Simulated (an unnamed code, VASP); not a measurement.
# Hf: VASP beside the unnamed code

Contents of POSCAR:

```
Hf
1.0
    3.2119539252      0.0000000000      0.0000000000
   -1.6059769626      2.7816336950      0.0000000000
    0.0000000000      0.0000000000      5.0593617615
Hf
2
Direct
    0.3333333333      0.6666666667      0.7500000000
    0.6666666667      0.3333333333      0.2500000000
```

The input INCAR.step1:

```
SYSTEM = Hf
  PREC = Accurate
  ENCUT = 520
  EDIFF = 1E-5
  ISMEAR = 0
  SIGMA = 0.05
  LREAL = .FALSE.
  LASPH = .TRUE.
  NELM = 80
  ALGO = Normal
  ISIF = 2
  LWAVE = .TRUE.
  LCHARG = .FALSE.
  GGA = PE
  NBANDS = 17
  KPAR = 2
```

Contents of INCAR.step2:

```
SYSTEM = Hf
  PREC = Accurate
  ENCUT = 520
  EDIFF = 1E-6
  ISMEAR = 0
  SIGMA = 0.05
  LREAL = .FALSE.
  LASPH = .TRUE.
  NELM = 80
  ALGO = Normal
  ISIF = 2
  LWAVE = .FALSE.
  LCHARG = .FALSE.
  GGA = PE
  LHFCALC = .TRUE.
  HFSCREEN = 0.2079
  PRECFOCK = Normal
  ISTART = 1
  NBANDS = 17
  KPAR = 2
```

Contents of KPOINTS:

```
regular mesh
0
G
  8 8 4
  0 0 0
```

Input for the unnamed code:

```yaml
crystal:
  lattice:
    - [3.2119539252, 0.0, 0.0]
    - [-1.6059769626, 2.781633695, 0.0]
    - [0.0, 0.0, 5.0593617615]
  atoms:
    - { symbol: Hf, position: [0.3333333333, 0.6666666667, 0.75] }
    - { symbol: Hf, position: [0.6666666667, 0.3333333333, 0.25] }
basis:
  ecutwfc: 420
  ecutrho_ratio: 4
kpoints:
  mp_grid: { grid: [8, 8, 4] }
  band_path:
    path:
      - [[0.0, 0.0, 0.0], [0.5, 0.0, 0.0], [0.33333333, 0.33333333, 0.0], [0.0, 0.0, 0.0], [0.0, 0.0, 0.5], [0.5, 0.0, 0.5], [0.33333333, 0.33333333, 0.5], [0.0, 0.0, 0.5]]
      - [[0.5, 0.0, 0.5], [0.5, 0.0, 0.0]]
      - [[0.33333333, 0.33333333, 0.5], [0.33333333, 0.33333333, 0.0]]
    npoints: 4
hamiltonian:
  xc: hse06
scf:
  occupations: { method: gaussian, width: 0.05 }
  n_extra_bands: 10
output:
  forces: true
  stress: true
  eigenvalues: true
  populations: true
  dos: { projected: true, de: 0.02 }
  bader: false
```

Alike in both runs: task single point; functional HSE06; k mesh 8 × 8 × 4; occupations gaussian, width 0.05 eV; no spin polarisation.

|  | VASP | unnamed code |
| --- | --- | --- |
| version | VASP 6.6.1 | unnamed code |
| potentials or method | VASP PAW PBE potentials, release 64 (Hf_pv) | scalar-relativistic, plane waves, PAW |
| plane-wave cutoff (eV) | 520 | 420 |
| valence electrons in the cell | 20 | 52 |

|  | VASP | unnamed code | unnamed code less VASP |
| --- | --- | --- | --- |
| gap on the k mesh at the Fermi level (eV) | none | none | - |
| pressure (GPa) | -1.8 | 0.2 | +1.96 |
| traceless stress, the component that is largest in VASP (GPa) | -0.08 | -0.01 | +0.069 |

A gap of «none» marks a metal or a gap that the smearing closes. VASP's potentials hold 20 valence electrons a cell and the unnamed code's 52, so a difference there can come from the potentials and not from the codes. The unnamed code's warnings: filled band counts differ across k points, stress exchange threshold loose, stress scf threshold loose.

Spin-orbit coupling is off throughout.
